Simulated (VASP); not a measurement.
Wanted: the native input for a VASP 6.6.1 run.

* Task: single point
* Functional: PBE
* Potentials or basis: VASP PAW PBE potentials, release 64 (Si)
* Cutoff: 400 eV
* k mesh: 2 × 2 × 2
* Occupations: gaussian, width 0.02 eV
* Spin: no spin polarisation
* Dipole correction: no
* Further INCAR settings: ALGO = Normal; EDIFF = 1e-06; NBANDS = 48

The structure of Si (a cell with a defect) lies in POSCAR:

```
Si
1.0
    0.0000000000      5.4300000000      5.4300000000
    5.4300000000      0.0000000000      5.4300000000
    5.4300000000      5.4300000000      0.0000000000
Si
17
Direct
    0.0218695212     -0.0653323204      0.0215177716
    0.1095494475      0.1235058011      0.1092625230
   -0.0167429098      0.0102896869      0.5030355433
    0.1096884899      0.1234560773      0.6572118785
   -0.0062621547      0.4961673112     -0.0065873849
    0.1499134438      0.5505410681      0.1495810313
   -0.0062360037      0.4961341621      0.5162982505
    0.1149111418      0.6394116943      0.6226439227
    0.5033604972      0.0102870166     -0.0170597606
    0.6575748619      0.1234693370      0.1093569982
    0.5033815838      0.0102845304      0.5030513812
    0.6114476980      0.1659453039      0.6111368324
    0.5166319521      0.4961415285     -0.0065691529
    0.6229707182      0.6394154696      0.1145863720
    0.4864420810      0.5409538674      0.4861170350
    0.6229913444      0.6393948435      0.6226585635
    0.2968965009      1.1095447514      0.2965119705
```

These files were run (other wordings do the same):

INCAR

```
SYSTEM = Si
ALGO = Normal
EDIFF = 1E-6
ENCUT = 400
GGA = PE
GGA_COMPAT = .False.
ISIF = 2
ISMEAR = 0
LASPH = .True.
LCHARG = .False.
LREAL = .False.
LWAVE = .False.
NBANDS = 48
NELM = 120
PREC = Accurate
SIGMA = 0.02
```

KPOINTS

```
k-points
0
Gamma
  2 2 2
  0 0 0
```

Potentials or basis: VASP PAW PBE potentials, release 64 (Si).

Run with:

```console
$ cat potpaw_PBE.64/Si/POTCAR > POTCAR
$ mpirun -np 1 vasp_std > vasp.out
```

It gave:

* Pressure: 4.6 GPa
* Largest force: 0.010 eV/Å
* Band gap on the k mesh: 0.06 eV

Caveat: the k points lie up to 0.50 Å⁻¹ apart.

Run time: 100 s on 1 thread of Intel Xeon 8481C, on a shared host, peak memory 0.34 GiB.
